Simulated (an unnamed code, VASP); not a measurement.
## One calculation of AlZn, two programs

```
Al Zn
1.0
     0.00000    2.65204    2.65204
     2.65204    0.00000    2.65204
     2.65204    2.65204    0.00000
Al Zn
1 1
Cartesian
  0.0000 0.0000 0.0000
  2.6520 2.6520 2.6520
```

Alike in both runs: functional PBE; k mesh 6 × 6 × 6; occupations gaussian, width 0.1 eV; no spin polarisation.

The unnamed code relaxed the structure, and its values are those at the end. VASP's run is a single point on that final structure, the one shown.

|  | VASP | unnamed code |
| --- | --- | --- |
| version | VASP 6.6.1 | unnamed code |
| potentials or method | VASP PAW PBE potentials, release 64 (Al, Zn) | scalar-relativistic, plane waves, PAW |
| plane-wave cutoff (eV) | 520 | 420 |
| valence electrons in the cell | 15 | 15 |

VASP gave:

| Item | Value |
| --- | --- |
| gap on the k mesh at the Fermi level (eV) | none |
| pressure (GPa) | 0.5 |

Estimate the unnamed code's values.

gap on the k mesh at the Fermi level (eV): none; pressure (GPa): 0.0.

A gap of «none» marks a metal or a gap that the smearing closes.

Run times:

|  | unnamed code | VASP |
| --- | --- | --- |
| wall time | 4.8 s | not given |
| run on | 1 thread | 1 core |
| processor | Arm Neoverse V1 | Intel Xeon 6975P-C (Granite Rapids) |
| launch command | `dft run input.yaml --threads 1 --pin off --max-ram 2560MiB --backend cpu --events-out ev --progress --plain --runs-dir out` | `mpirun -np 1 vasp_std > vasp.out` |

Each time is that of a single run on a host shared with other jobs, which can slow it. The unnamed code's time covers its whole relaxation, of 7 steps. The unnamed code was a development build.
